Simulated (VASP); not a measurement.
AlIn3Sb2N2:

```
CELL_PARAMETERS angstrom
5.61462 0.00000 0.00000
0.00000 5.61462 0.00000
0.00000 0.00000 6.51084
ATOMIC_POSITIONS crystal
Al 0.00000 0.00000 0.50000
In 0.00000 0.00000 0.17430
In 0.00000 0.00000 0.82570
In 0.50000 0.50000 0.50000
Sb 0.00000 0.50000 0.50000
Sb 0.50000 0.00000 0.50000
N 0.00000 0.50000 0.00000
N 0.50000 0.00000 0.00000
```

The cell was generated, and may not be a known phase.

* Program: VASP 6.6.1
* Task: relaxation of cell and atoms
* Functional: PBE
* Potentials or basis: VASP PAW PBE potentials, release 64 (Al, In_d, Sb, N)
* Cutoff: 600 eV
* k mesh: 2 × 2 × 2
* Occupations: gaussian, width 0.15 eV
* Spin: no spin polarisation

At the start: pressure 10.5 GPa; volume 25.66 Å³/atom.

Task: How do energy, volume and symmetry change on relaxing?

Result: Over 7 steps the energy falls by 438.2 meV/atom and the volume is 30.58 Å³/atom (+19.2 %); space group P4/mmm (No. 123, to 0.1 Å) before and after.

The path:
| step | energy change (eV) | largest force (eV/Å) | pressure (GPa) | volume (Å³) |
| --- | --- | --- | --- | --- |
| 1 | 0.0000 | 1.6817 | 10.45 | 205.25 |
| 2 | -3.4403 | 0.2448 | -1.37 | 254.52 |
| 3 | -3.4339 | 0.2894 | -0.96 | 249.31 |
| 4 | -3.4412 | 0.2589 | -1.29 | 253.35 |
| 5 | -3.5039 | 0.1216 | 0.00 | 244.89 |
| 6 | -3.5039 | 0.1327 | 0.03 | 244.64 |
| 7 | -3.5057 | 0.0325 | 0.08 | 244.68 |

Final structure:
```cif
data_structure
_symmetry_space_group_name_H-M 'P 1'
_symmetry_Int_Tables_number 1
_cell_length_a 5.4801
_cell_length_b 5.4801
_cell_length_c 8.1473
_cell_angle_alpha 90.000
_cell_angle_beta 90.000
_cell_angle_gamma 90.000
_cell_volume 244.68
loop_
_atom_site_label
_atom_site_type_symbol
_atom_site_fract_x
_atom_site_fract_y
_atom_site_fract_z
_atom_site_occupancy
Al1 Al 0.00000 0.00000 0.50000 1
In1 In 0.00000 0.00000 0.16276 1
In2 In 0.00000 0.00000 0.83724 1
In3 In 0.50000 0.50000 0.50000 1
Sb1 Sb 0.00000 0.50000 0.50000 1
Sb2 Sb 0.50000 0.00000 0.50000 1
N1 N 0.00000 0.50000 0.00000 1
N2 N 0.50000 0.00000 0.00000 1
```

Caveat: the k points lie up to 0.57 Å⁻¹ apart in the final cell; the volume moved by over 15 % at a fixed basis, so the end points are rough; the relaxation stopped at a loose force limit of 0.08 eV/Å, so its end isn't a converged minimum.

The PBE cell relaxation behind this (8 atoms in its input) needed 9.8 min (wall time) on one MPI rank of Intel Xeon 8259CL. Command: `mpirun -np 1 vasp_std > vasp.out`. The host was shared with other jobs, which can slow a run.
